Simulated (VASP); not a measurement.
A run of VASP 6.6.1 is set up as follows.

Contents of INCAR:

```
  ALGO = Normal
  EDIFF = 1E-6
  ENCUT = 600
  GGA = PE
  GGA_COMPAT = F
  ISIF = 2
  ISMEAR = 0
  LASPH = T
  LCHARG = T
  LELF = T
  LREAL = F
  LVHAR = T
  LWAVE = F
  NBANDS = 24
  NELM = 120
  PREC = Accurate
  SIGMA = 0.2
```

Contents of KPOINTS:

```
k-points
0
Gamma
  5 5 5
```

File POSCAR:

```
YMg2CdSe
1.0
   -1.9391218804      1.9391218804      8.9643206276
    1.9391218804     -1.9391218804      8.9643206276
    1.9391218804      1.9391218804     -8.9643206276
Y Mg Cd Se
1 2 1 1
Direct
    0.2500000000      0.7500000000      0.5000000000
    0.5895845456      0.5895845456      0.0000000000
    0.4104154544      0.4104154544      0.0000000000
    0.0000000000      0.0000000000      0.0000000000
    0.7500000000      0.2500000000      0.5000000000
```

Potentials or basis: VASP PAW PBE potentials, release 64 (Y_sv, Mg, Cd, Se).

The run is started by

```console
$ cat potpaw_PBE.64/Y_sv/POTCAR potpaw_PBE.64/Mg/POTCAR potpaw_PBE.64/Cd/POTCAR potpaw_PBE.64/Se/POTCAR > POTCAR
$ mpirun -np 1 vasp_std > vasp.out
```

Task: Predict the pressure.

Result: 0.1 GPa.

Task: Estimate the band gap on the k mesh.

Result: Zero (an odd number of electrons rules out a gap without spin polarisation).

Task: Estimate the largest force.

Result: 0.008 eV/Å.

Stress tensor (GPa, compression positive):
```
0.05 0.00 0.00
0.00 0.05 0.00
0.00 0.00 0.27
```

Run time: the PBE single point behind this (5 atoms in its input) took 6.1 min of wall time on one MPI rank of Intel Xeon (Emerald Rapids). The host was shared with other jobs, which can slow a run.
